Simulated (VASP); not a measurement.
Ti3Ge2, 5 atoms in the cell. The structure is trigonal, space group P-3m1 (No. 164). The conventional cell has a = 4.254 Å, b = 4.254 Å, c = 5.191 Å, α = 90.00°, β = 90.00°, γ = 120.00°. Ti (site symmetry -3m) has 6 Ge at 2.59 Å and 6 Ti at 3.05 Å within 3.4 Å. Within 3.4 Å of Ti (site symmetry 3m) lie 5 Ge at 2.54 to 2.65 Å and 6 Ti at 2.91 to 3.05 Å. Within 3.4 Å of Ge (site symmetry 3m) lie 8 Ti at 2.54 to 2.65 Å and 3 Ge at 2.97 Å. The cell was generated, and may not be a known phase.

| Item | Value |
| --- | --- |
| Program | VASP 6.6.1 |
| Task | single point |
| Functional | PBE |
| Potentials or basis | VASP PAW PBE potentials, release 64 (Ti_sv, Ge_d) |
| Cutoff | 520 eV |
| k mesh | 6 × 6 × 4 |
| Occupations | gaussian, width 0.1 eV |
| Spin | no spin polarisation |
| Dipole correction | no |
| Further INCAR settings | ALGO = Normal; EDIFF = 1e-06; NBANDS = 40 |

Potentials or basis: VASP PAW PBE potentials, release 64 (Ti_sv, Ge_d).

Command:

```bash
$ cat potpaw_PBE.64/Ti_sv/POTCAR potpaw_PBE.64/Ge_d/POTCAR > POTCAR
$ mpirun -np 1 vasp_std > vasp.out
```

Hardware: 1 thread of AMD EPYC 9R45 96-Core Processor (Zen 5) (shared host).

Estimate the wall time of this run.

It took 51 s on 1 thread of AMD EPYC 9R45 96-Core Processor (Zen 5), with other jobs on the host, peak memory 0.19 GiB. Counts: scf iterations 15, k points 24.
